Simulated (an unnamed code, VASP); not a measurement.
**PtPb: VASP beside the unnamed code**

```
Pt Pb
1.0
     4.33336    0.00000    0.00000
    -2.16668    3.75280    0.00000
     0.00000    0.00000    5.56301
Pt Pb
2 2
Cartesian
  0.0000 2.5019 1.3908
  2.1667 1.2509 4.1723
  0.0000 0.0000 0.0000
  0.0000 0.0000 2.7815
```

Change from the starting cell: volume scaled by 1.06.

Alike in both runs: task single point; functional LDA; k mesh 10 × 10 × 7; occupations fermi-dirac, width 0.05 eV; no spin polarisation.

|  | VASP | unnamed code |
| --- | --- | --- |
| version | VASP 6.6.1 | unnamed code |
| potentials or method | VASP PAW LDA potentials, release 64 (Pt, Pb_d), cutoff 520 eV | all-electron LAPW, scalar-relativistic |

VASP gave:

- pressure (GPa): 0.1
- traceless stress, the component that is largest in VASP (GPa): 15.37

What did the unnamed code give for the same quantities?

Pressure (GPa): -0.1; traceless stress, the component that is largest in VASP (GPa): 15.40.

LDA's correlation is that of Perdew and Zunger in VASP and of Perdew and Wang (1992) in the unnamed code. The unnamed code ran all-electron here, and VASP with PAW potentials.

Spin-orbit coupling is off throughout.

Time and hardware:

|  | VASP | unnamed code |
| --- | --- | --- |
| wall time | not given | 215 s |
| run on | 1 core | 1 thread |
| processor | Intel Xeon Platinum 8259CL (Skylake/Cascade Lake) | Arm Neoverse V1 |
| launch command | `mpirun -np 1 vasp_std > vasp.out` | `dft run input.yaml --threads 1 --pin off --max-ram 4096MiB --backend cpu --events-out ev --progress --plain --runs-dir out` |

Each run was timed once on a host shared with other jobs, which can slow it. A run may also have computed things that aren't shown. The unnamed code was a development build. These times show the scale of the cost.
